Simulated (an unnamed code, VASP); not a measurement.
Two plane-wave programs on MoS2

The input POSCAR:

```
MoS2
1.0
    3.2341235177      0.0000000000      0.0000000000
   -1.6170617589      2.8008331253      0.0000000000
    0.0000000000      0.0000000000     25.9200000000
S Mo
2 1
Direct
    0.6666666667      0.3333333333      0.2976215771
    0.6666666667      0.3333333333      0.4161842242
    0.3333333333      0.6666666667      0.3569068147
```

Contents of INCAR.step1:

```
SYSTEM = MoS2
ALGO = Normal ; DIPOL = 0.5 0.5 0.357
EDIFF = 1E-5 ; ENCUT = 440
GGA = PE ; GGA_COMPAT = .FALSE.
IDIPOL = 3 ; ISMEAR = 0
LASPH = .TRUE. ; LCHARG = .FALSE.
LDIPOL = .TRUE. ; LREAL = .FALSE.
LWAVE = .TRUE. ; NBANDS = 20
NELM = 120 ; NELMDL = -8
PREC = Accurate ; SIGMA = 0.04
```

Contents of INCAR.step2:

```
SYSTEM = MoS2
ALGO = Normal ; BPARAM = 11.95
CPARAM = 0.0093 ; DIPOL = 0.5 0.5 0.357
EDIFF = 1E-6 ; ENCUT = 440
GGA_COMPAT = .FALSE. ; IDIPOL = 3
ISIF = 2 ; ISMEAR = 0
ISTART = 1 ; IVDW_NL = 2
LASPH = .TRUE. ; LCHARG = .FALSE.
LDIPOL = .TRUE. ; LMIXTAU = .TRUE.
LREAL = .FALSE. ; LUSE_VDW = .TRUE.
LWAVE = .FALSE. ; METAGGA = R2SCAN
NBANDS = 20 ; NELM = 120
PREC = Accurate ; SIGMA = 0.04
```

The input KPOINTS:

```
k-points
0
G
  12 12 1
  0 0 0
```

Input for the unnamed code:

```yaml
crystal:
  lattice:
    - [3.2341235177, 0.0, 0.0]
    - [-1.6170617589, 2.8008331253, 0.0]
    - [0.0, 0.0, 25.92]
  atoms:
    - { symbol: S, position: [0.6666666667, 0.3333333333, 0.2976215771] }
    - { symbol: Mo, position: [0.3333333333, 0.6666666667, 0.3569068147] }
    - { symbol: S, position: [0.6666666667, 0.3333333333, 0.4161842242] }
basis:
  ecutwfc: 500
kpoints:
  mp_grid: { grid: [12, 12, 1] }
hamiltonian:
  xc: r2scan
  dispersion: rvv10
  pseudopotentials: { kind: paw, paw: { folder: soft_1 } }
scf:
  occupations: { method: gaussian, width: 0.04 }
  n_extra_bands: 7
  max_iter: 160
output:
  forces: true
  eigenvalues: true
  write_density: true
  write_potential: true
  elf: true
  volumetric_format: npy
efield:
  axis: 3
  dipole_correction: true
```

Alike in both runs: task single point; functional r2SCAN; dispersion rVV10; k mesh 12 × 12 × 1; occupations gaussian, width 0.04 eV; no spin polarisation.

|  | VASP | unnamed code |
| --- | --- | --- |
| version | VASP 6.6.1 | unnamed code |
| potentials or method | VASP PAW PBE potentials, release 64 (S, Mo_sv) | scalar-relativistic, plane waves, PAW |
| plane-wave cutoff (eV) | 440 | 500 |
| valence electrons in the cell | 26 | 26 |

VASP gave:

| Property | Result |
| --- | --- |
| gap on the k mesh at the Fermi level (eV) | 1.32 |
| least direct gap on the mesh (eV) | 1.60 |
| rms of the force components (eV/Å) | 0.005 |

Q: Which values does the unnamed code return?

A: gap on the k mesh at the Fermi level (eV): 1.31; least direct gap on the mesh (eV): 1.59; rms of the force components (eV/Å): 0.002.

VASP's potentials were made for PBE, not for r2SCAN. The unnamed code's warnings: xc potential rough in thin density.

Time and hardware:

|  | unnamed code | VASP |
| --- | --- | --- |
| wall time | 24 s | not given |
| run on | 2 threads | 1 core |
| processor | Arm Neoverse V1 | Intel Xeon 8259CL |
| launch command | `dft run input.yaml --threads 2 --pin off --max-ram 5120MiB --backend cpu --events-out ev --progress --plain --runs-dir out` | `mpirun -np 1 vasp_std > vasp.out` |

Each time is that of a single run on a host shared with other jobs, which can slow it. A time includes anything else that the run computed. The unnamed code was a development build.
